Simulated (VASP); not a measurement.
# Ir3Pt (Fm-3m) in VASP: notebook, part 2 of 2

VASP 6.6.1. The steps go on from the part before.

### 5 Single point, PBE, collinear spin

INCAR reads:

```
SYSTEM = Ir3Pt
  PREC = Accurate
  ENCUT = 500
  EDIFF = 1E-6
  ISMEAR = 0
  SIGMA = 0.1
  LREAL = .FALSE.
  LASPH = .TRUE.
  NELM = 200
  ALGO = Normal
  ISIF = 2
  LWAVE = .FALSE.
  LCHARG = .TRUE.
  ISPIN = 2
  MAGMOM = 1 1 1 0
  LORBIT = 11
  LMAXMIX = 4
  GGA = PE
  LELF = .TRUE.
  LVHAR = .TRUE.
  NBANDS = 30
  GGA_COMPAT = .FALSE.
```

KPOINTS reads:

```
regular mesh
0
G
  6 6 6
  0 0 0
```

POSCAR reads:

```
Ir3Pt
1.0
    0.0000000000      3.1243879531      3.1243879531
    3.1243879531      0.0000000000      3.1243879531
    3.1243879531      3.1243879531      0.0000000000
Ir Pt
3 1
Direct
    0.2500000000      0.2500000000      0.2500000000
    0.0000000000      0.0000000000      0.0000000000
    0.7500000000      0.7500000000      0.7500000000
    0.5000000000      0.5000000000      0.5000000000
```

Potentials or basis: VASP PAW PBE potentials, release 64 (Ir, Pt).

Command:

```bash
$ cat potpaw_PBE.64/Ir/POTCAR potpaw_PBE.64/Pt/POTCAR > POTCAR
$ mpirun -np 1 vasp_std > vasp.out
```

OUTCAR:

```text
SYSTEM = Ir3Pt
   PREC = Accurate
   ENCUT = 500
   EDIFF = 1E-6
   ISMEAR = 0
   LREAL = .FALSE.
   LASPH = .TRUE.
   NELM = 200
   ISIF = 2
   ISPIN = 2
   LORBIT = 11
   GGA = PE

 ion  position               nearest neighbor table
   1  0.250  0.250  0.250-   2 2.71   4 2.71   2 2.71   2 2.71   2 2.71   4 2.71   4 2.71   4 2.71
                             3 3.12   3 3.12   3 3.12   3 3.12   3 3.12   3 3.12
   2  0.000  0.000  0.000-   1 2.71   3 2.71   3 2.71   3 2.71   3 2.71   1 2.71   1 2.71   1 2.71
                             4 3.12   4 3.12   4 3.12   4 3.12   4 3.12   4 3.12
   3  0.750  0.750  0.750-   2 2.71   4 2.71   4 2.71   4 2.71   4 2.71   2 2.71   2 2.71   2 2.71
                             1 3.12   1 3.12   1 3.12   1 3.12   1 3.12   1 3.12
   4  0.500  0.500  0.500-   1 2.71   3 2.71   1 2.71   1 2.71   1 2.71   3 2.71   3 2.71   3 2.71
                             2 3.12   2 3.12   2 3.12   2 3.12   2 3.12   2 3.12

[... 1281 lines left out ...]
      1.56219      1.56219      1.56219         0.000000      0.000000      0.000000
      0.00000      0.00000      0.00000        -0.000000      0.000000     -0.000000
      4.68658      4.68658      4.68658        -0.000000     -0.000000     -0.000000
      3.12439      3.12439      3.12439        -0.000000      0.000000     -0.000000
 -----------------------------------------------------------------------------------
    total drift:                                0.000000     -0.000000      0.000000

  FREE ENERGIE OF THE ION-ELECTRON SYSTEM (eV)
  ---------------------------------------------------
  free  energy   TOTEN  =       -30.5541030333 eV

  energy  without entropy=      -30.5066467991  energy(sigma->0) =      -30.53037492

 total charge

# of ion       s       p       d       tot
------------------------------------------
    1        0.615   0.581   6.954   8.151
    2        0.635   0.597   6.946   8.178
    3        0.615   0.581   6.954   8.151
    4        0.661   0.624   8.084   9.369
--------------------------------------------------
tot          2.527   2.383  28.939  33.849

 magnetization (x)

# of ion       s       p       d       tot
------------------------------------------
    1        0.005  -0.002   0.445   0.449
    2        0.002  -0.005   0.432   0.429
    3        0.005  -0.002   0.445   0.449
    4        0.003  -0.005   0.075   0.073
--------------------------------------------------
tot          0.015  -0.013   1.398   1.400
```

Wall time 40 s (1 thread of Intel Xeon (Emerald Rapids), shared host); peak memory 0.23 GiB.

Results:

```
Free energy                                           : -30.5541 eV
Pressure                                              : 0.6 GPa
Net moment                                            : 1.41 μB per cell
Site moments                                          : Ir +0.45, +0.43 (each value once); Pt +0.07 μB
Valence electrons inside the program's atomic spheres : Ir 8.15, 8.18 (each value once); Pt 9.37
```

Caveat: spin-orbit coupling is left out, which moves the levels of the heavy elements.

### 6 Single point, PBE

This run uses another cell than the first one, of 17.73 Å³/atom.

INCAR reads:

```
ALGO = Normal ; EDIFF = 1E-6
ENCUT = 500 ; GGA = PE
GGA_COMPAT = False ; ISIF = 2
ISMEAR = 0 ; LASPH = True
LCHARG = False ; LREAL = False
LWAVE = False ; NBANDS = 26
NELM = 120 ; PREC = Accurate
SIGMA = 0.1
```

KPOINTS reads:

```
k-points
0
Gamma
  4 4 4
```

POSCAR reads:

```
Ir3Pt
1.0
    0.0000000000      3.2852845000      3.2852845000
    3.2852845000      0.0000000000      3.2852845000
    3.2852845000      3.2852845000      0.0000000000
Ir Pt
3 1
Direct
    0.2500000000      0.2500000000      0.2500000000
    0.0000000000      0.0000000000      0.0000000000
    0.7500000000      0.7500000000      0.7500000000
    0.5000000000      0.5000000000      0.5000000000
```

Potentials or basis: VASP PAW PBE potentials, release 64 (Ir, Pt).

Command:

```bash
$ cat potpaw_PBE.64/Ir/POTCAR potpaw_PBE.64/Pt/POTCAR > POTCAR
$ mpirun -np 1 vasp_std > vasp.out
```

Run time: 24 s. Hardware: 1 thread of Intel Xeon 8481C, shared host; peak memory 0.2 GiB.

Results (log left out):

```
Free energy            : -29.5156 eV
Pressure               : -29.1 GPa
Band gap on the k mesh : zero (an odd number of electrons rules out a gap without spin polarisation)
```

Levels at points of the mesh, in eV from the Fermi level:
```csv
k point,band 15,band 16,band 17,band 18,band 19,band 20,band 21,band 22
"(0.00, 0.00, 0.00)",-0.12,-0.12,0.04,0.04,0.88,0.88,0.88,4.17
"(0.50, 0.00, 0.00)",-0.34,-0.34,-0.34,-0.34,0.05,0.05,0.25,0.67
"(0.50, 0.50, 0.00)",-0.89,-0.55,-0.39,-0.02,0.24,0.36,0.36,0.50
```

Caveat: the k points lie up to 0.41 Å⁻¹ apart, too coarse for converged energies and pressures of a metal; spin-orbit coupling is left out, which moves the levels of the heavy elements.

### 7 The runs side by side

| task | spin | cell | k mesh | gap on the mesh (eV) | pressure (GPa) | relaxed volume (Å³/atom) |
| --- | --- | --- | --- | --- | --- | --- |
| single point | off | a = 4.419 Å, angles 60.0°, 4 atoms | 6 × 6 × 6 | none | 0.1 | - |
| relaxation of cell and atoms | off | relaxed from a = 4.416 Å, angles 60.0°, 4 atoms | 6 × 6 × 6 | none | 0.0 | 15.26 |
| relaxation of cell and atoms | off | relaxed from a = 4.646 Å, angles 60.0°, 4 atoms | 4 × 4 × 4 | none | 0.1 | 15.25 |
| single point | collinear | a = 4.419 Å, angles 60.0°, 4 atoms | 6 × 6 × 6 | none | 0.6 | - |
| single point | off | a = 4.646 Å, angles 60.0°, 4 atoms | 4 × 4 × 4 | none | -29.1 | - |

Alike in all rows: level PBE; potentials or basis VASP PAW PBE potentials, release 64 (Ir, Pt); cutoff (eV) 500; smearing gaussian 0.1 eV.

Caveats: some runs use coarse meshes; spin-orbit coupling is left out, which moves the levels of the heavy elements.

Absolute energies hang on the potentials; compare differences alone.
